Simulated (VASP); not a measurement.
Crystal: Ce.

```
CELL_PARAMETERS angstrom
0.00000 2.58060 2.58060
2.58060 0.00000 2.58060
2.58060 2.58060 0.00000
ATOMIC_POSITIONS crystal
Ce 0.00000 0.00000 0.00000
```

Base run:

| Quantity | Value |
| --- | --- |
| Program | VASP 6.6.1 |
| Functional | LDA |
| Potentials or basis | VASP PAW LDA potentials, release 64 (Ce) |
| Cutoff | 500 eV |
| k mesh | 10 × 10 × 10 |
| Occupations | fermi-dirac, width 0.1 eV |
| Spin | collinear spin, ferromagnetic start |
| Starting moments | [1.0] μB |
| Hubbard terms | Ce f U = 5.0 eV |

Its results: pressure -8.5 GPa; net moment 0.37 μB per cell.

**Question.** The run is repeated on the same cell with these changes: hubbard terms from Ce f U = 5.0 eV to Ce f U = 1.0 eV. What comes out?

**Answer.** Pressure -9.2 GPa; net moment 0.00 μB per cell.

Caveats: the magnetic or orbital state may not be the lowest; the cell stands under tension; the moments typed at the start vanished in this run (at least some runs).

Run times: of two timed runs behind this (LDA+U single point), the shorter needed 4.3 min of wall time and the longer 6.1 min, on one MPI rank of Intel Xeon (Emerald Rapids) or Intel Xeon 8481C. Launch command: `mpirun -np 1 vasp_std > vasp.out`. The hosts were shared, so the times are rough.
